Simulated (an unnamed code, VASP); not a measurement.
InPd: VASP beside the unnamed code

Contents of INCAR:

```
PREC     = Accurate       # precision mode
ENCUT    = 520            # plane-wave cutoff, eV
EDIFF    = 1E-8           # SCF threshold, eV
ISMEAR   = -1             # smearing method
SIGMA    = 0.03           # smearing width, eV
LREAL    = F              # projectors in reciprocal space
LASPH    = T              # aspherical terms in the spheres
NELM     = 100            # most SCF steps
ALGO     = Normal         # electronic algorithm
ISIF     = 2              # what is computed and relaxed
LWAVE    = F              # write WAVECAR
LCHARG   = F              # write CHGCAR
GGA      = CA             # functional
LEFG     = T            
NBANDS   = 18             # bands
```

KPOINTS

```
Automatic mesh
0
Gamma
  13 13 13
```

Contents of POSCAR:

```
InPd
1.0
    3.2718847800      0.0000000000      0.0000000000
    0.0000000000      3.2718847800      0.0000000000
    0.0000000000      0.0000000000      3.2718847800
In Pd
1 1
Direct
    0.0000000000      0.0000000000      0.0000000000
    0.5000000000      0.5000000000      0.5000000000
```

Input for the unnamed code:

```yaml
crystal:
  lattice:
    - [3.27188478, 0.0, 0.0]
    - [0.0, 3.27188478, 0.0]
    - [0.0, 0.0, 3.27188478]
  atoms:
    - { symbol: In, position: [0.0, 0.0, 0.0] }
    - { symbol: Pd, position: [0.5, 0.5, 0.5] }
kpoints:
  mp_grid: { grid: [13, 13, 13] }
scf:
  occupations: { method: fermi_dirac, width: 0.03 }
hamiltonian:
  xc: lda
  pseudopotentials: { kind: paw }
output:
  forces: true
  stress: true
  eigenvalues: true
  efg: { contact_densities: true }
basis:
  ecutwfc: 500
```

Alike in both runs: task electric field gradients; functional LDA; k mesh 13 × 13 × 13; occupations fermi-dirac, width 0.03 eV; no spin polarisation.

```csv
,VASP,unnamed code
version,VASP 6.6.1,unnamed code
potentials or method,"VASP PAW LDA potentials, release 64 (In_d, Pd)","PAW with the unnamed code's default frozen-core files, scalar-relativistic"
plane-wave cutoff (eV),520,500
valence electrons in the cell,23,31
```

VASP gave:

```
pressure (GPa) : -6.6
```

Q: Estimate the unnamed code's values.

A: Pressure (GPa): -6.9.

LDA's correlation is that of Perdew and Zunger in VASP and of Perdew and Wang (1992) in the unnamed code. VASP's potentials hold 23 valence electrons a cell and the unnamed code's 31, so a difference there can come from the potentials and not from the codes.
